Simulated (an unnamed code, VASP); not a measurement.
## One calculation of Al2Cu, two programs

File INCAR:

```
SYSTEM = Al2Cu
PREC     = Accurate       ! precision mode
ENCUT    = 520            ! plane-wave cutoff, eV
EDIFF    = 1E-6           ! SCF threshold, eV
ISMEAR   = 0              ! smearing method
SIGMA    = 0.15           ! smearing width, eV
LREAL    = .FALSE.        ! projectors in reciprocal space
LASPH    = .TRUE.         ! aspherical terms in the spheres
NELM     = 100            ! most SCF steps
ALGO     = Fast           ! electronic algorithm
ISIF     = 2              ! what is computed and relaxed
LWAVE    = .FALSE.        ! write WAVECAR
LCHARG   = .FALSE.        ! write CHGCAR
GGA      = PE             ! functional
NBANDS   = 16             ! bands
```

The input KPOINTS:

```
regular mesh
0
G
  10 10 14
  0 0 0
```

Contents of POSCAR:

```
Al2Cu
1.0
    4.4096000000      0.0000000000      0.0000000000
    0.0000000000      4.4096000000      0.0000000000
    0.0000000000      0.0000000000      2.6540000000
Al Cu
2 1
Direct
    0.5000000000      0.0000000000      0.5000000000
    0.0000000000      0.5000000000      0.5000000000
    0.0000000000      0.0000000000      0.0000000000
```

Input for the unnamed code:

```yaml
crystal:
  lattice:
    - [4.4096, 0.0, 0.0]
    - [0.0, 4.4096, 0.0]
    - [0.0, 0.0, 2.654]
  atoms:
    - { symbol: Al, position: [0.5, 0.0, 0.5] }
    - { symbol: Al, position: [0.0, 0.5, 0.5] }
    - { symbol: Cu, position: [0.0, 0.0, 0.0] }
basis:
  ecutwfc: 520.0
kpoints:
  mp_grid: { grid: [10, 10, 14] }
hamiltonian:
  xc: pbe
  pseudopotentials: { kind: paw, paw: { folder: soft_1 } }
scf:
  occupations: { method: gaussian, width: 0.15 }
output:
  forces: true
  stress: true
  eigenvalues: true
```

Alike in both runs: task single point; functional PBE; k mesh 10 × 10 × 14; occupations gaussian, width 0.15 eV; no spin polarisation.

|  | VASP | unnamed code |
| --- | --- | --- |
| version | VASP 6.6.1 | unnamed code |
| potentials or method | VASP PAW PBE potentials, release 64 (Al, Cu) | scalar-relativistic, plane waves, PAW |
| plane-wave cutoff (eV) | 520 | 520 |
| valence electrons in the cell | 17 | 25 |

```tsv
	VASP	unnamed code	unnamed code less VASP
gap on the k mesh at the Fermi level (eV)	none	none	-
pressure (GPa)	-2.0	-1.9	+0.13
traceless stress, the component that is largest in VASP (GPa)	6.32	6.33	+0.011
```

A gap of «none» marks a metal or a gap that the smearing closes. With one functional, cell and mesh, what is left measures potentials, basis and numerics. VASP's potentials hold 17 valence electrons a cell and the unnamed code's 25, so a difference there can come from the potentials and not from the codes.

Cost of the runs:

|  | unnamed code | VASP |
| --- | --- | --- |
| wall time | 12 s | not given |
| run on | 2 threads | 1 core |
| processor | Arm Neoverse N1 | Intel Xeon Platinum 8559C (Emerald Rapids) |
| launch command | `dft run input.yaml --threads 2 --pin off --max-ram 4096MiB --backend cpu --events-out ev --progress --plain --runs-dir out` | `mpirun -np 1 vasp_std > vasp.out` |

Each time is that of a single run on a host shared with other jobs, which can slow it. A run may also have computed things that aren't shown. The unnamed code was a development build. These times show the scale of the cost.
